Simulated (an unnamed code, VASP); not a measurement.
**SiNi in VASP and in the unnamed code**

Contents of INCAR:

```
SYSTEM = SiNi
ALGO = Normal
EDIFF = 1E-6
ENCUT = 520
GGA = PS
ISIF = 2
ISMEAR = 0
LASPH = .TRUE.
LCHARG = .FALSE.
LREAL = .FALSE.
LWAVE = .FALSE.
NBANDS = 38
NELM = 80
PREC = Accurate
SIGMA = 0.15
```

KPOINTS

```
k-points
0
G
  8 12 8
  0 0 0
```

File POSCAR:

```
SiNi
1.0
    5.2404631505      0.0000000000      0.0000000000
    0.0000000000      3.4585046856      0.0000000000
    0.0000000000      0.0000000000      5.6936649999
Si Ni
4 4
Direct
    0.3214276689      0.7500000000      0.0865554891
    0.1785723311      0.2500000000      0.5865554891
    0.8214276689      0.7500000000      0.4134445109
    0.6785723311      0.2500000000      0.9134445109
    0.0093007299      0.2500000000      0.1873863599
    0.4906992701      0.7500000000      0.6873863599
    0.5093007299      0.2500000000      0.3126136401
    0.9906992701      0.7500000000      0.8126136401
```

Input for the unnamed code:

```yaml
crystal:
  lattice:
    - [5.2404631505, 0.0, 0.0]
    - [0.0, 3.4585046856, 0.0]
    - [0.0, 0.0, 5.6936649999]
  atoms:
    - { symbol: Si, position: [0.3214276689, 0.75, 0.0865554891] }
    - { symbol: Si, position: [0.1785723311, 0.25, 0.5865554891] }
    - { symbol: Si, position: [0.8214276689, 0.75, 0.4134445109] }
    - { symbol: Si, position: [0.6785723311, 0.25, 0.9134445109] }
    - { symbol: Ni, position: [0.0093007299, 0.25, 0.1873863599] }
    - { symbol: Ni, position: [0.4906992701, 0.75, 0.6873863599] }
    - { symbol: Ni, position: [0.5093007299, 0.25, 0.3126136401] }
    - { symbol: Ni, position: [0.9906992701, 0.75, 0.8126136401] }
basis:
  ecutwfc: 420
kpoints:
  mp_grid: { grid: [8, 12, 8] }
hamiltonian:
  xc: pbesol
scf:
  occupations: { method: gaussian, width: 0.15 }
output:
  forces: true
  stress: true
  eigenvalues: true
```

Change from the starting cell: strain +0.030 along x and y, +0.030 along z, atoms carried along.

Alike in both runs: task single point; functional PBEsol; k mesh 8 × 12 × 8; occupations gaussian, width 0.15 eV; no spin polarisation.

|  | VASP | unnamed code |
| --- | --- | --- |
| version | VASP 6.6.1 | unnamed code |
| potentials or method | VASP PAW PBE potentials, release 64 (Si, Ni) | scalar-relativistic, plane waves, PAW |
| plane-wave cutoff (eV) | 520 | 420 |
| valence electrons in the cell | 56 | 88 |

The unnamed code gave:

```
gap on the k mesh at the Fermi level (eV)                     : none
pressure (GPa)                                                : -14.1
traceless stress, the component that is largest in VASP (GPa) : -0.26
rms of the force components (eV/Å)                            : 0.106
```

Question: Which values does VASP return?

Answer: gap on the k mesh at the Fermi level (eV): none; pressure (GPa): -13.9; traceless stress, the component that is largest in VASP (GPa): -0.21; rms of the force components (eV/Å): 0.102.

VASP's potentials were made for PBE, not for PBEsol. Atom by atom the forces differ by 0.005 eV/Å (rms over components). A gap of «none» marks a metal or a gap that the smearing closes. VASP's potentials hold 56 valence electrons a cell and the unnamed code's 88, so a difference there can come from the potentials and not from the codes.

How long it took:

- unnamed code: 20 s of wall time on 2 threads of an Intel Xeon Platinum 8375C (Ice Lake), started by `dft run input.yaml --threads 2 --pin off --max-ram 5120MiB --backend cpu --events-out ev --progress --plain --runs-dir out`.

Each run was timed once on a shared host, so it is rough. A time includes anything else that the run computed. The unnamed code was a development build. These times show the scale of the cost.
